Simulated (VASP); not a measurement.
A run of VASP 6.6.1 is set up as follows.

INCAR

```
SYSTEM = HgTe
PREC = Accurate
ENCUT = 520
EDIFF = 1E-6
ISMEAR = 0
SIGMA = 0.15
LREAL = .False.
LASPH = .True.
NELM = 80
ALGO = Normal
ISIF = 2
LWAVE = .False.
LCHARG = .False.
GGA = PE
NBANDS = 26
```

Contents of KPOINTS:

```
Automatic mesh
0
Gamma
  10 10 8
  0 0 0
```

File POSCAR:

```
HgTe
1.0
    2.9664296394     -3.4783879297      0.0111241111
    2.9664296394      3.4783879297      0.0111241111
    0.0220431631      0.0000000000      5.8781768394
Hg Te
2 2
Direct
    0.3319444959      0.6680555041      0.7500000000
    0.6680555041      0.3319444959      0.2500000000
    0.7707545029      0.2292454971      0.7500000000
    0.2292454971      0.7707545029      0.2500000000
```

Potentials or basis: VASP PAW PBE potentials, release 64 (Hg, Te).

Run with:

```sh
$ cat potpaw_PBE.64/Hg/POTCAR potpaw_PBE.64/Te/POTCAR > POTCAR
$ mpirun -np 1 vasp_std > vasp.out
```

**Question.** What does it give for the band gap on the k mesh?

**Answer.** Zero (band 18 reaches 4.27 eV, above the bottom of band 19 at 2.08 eV).

**Question.** What does it give for the largest force?

**Answer.** 0.009 eV/Å.

**Question.** Predict the pressure.

**Answer.** 0.1 GPa.

Stress tensor (GPa, compression positive):
```
 0.10  0.00 -0.11
 0.00  0.02  0.00
-0.11  0.00  0.08
```

Caveat: the cell differs from its parent crystal (strain +0.0075 x Voigt [0, 0, 0, 0, 1, 0]); spin-orbit coupling is left out, which moves the levels of the heavy elements.

Cost: the PBE single point behind this (4 atoms in its input) took 40 min on one MPI rank of AMD EPYC 7R13 (Zen 3). The host was shared, so the time is rough.
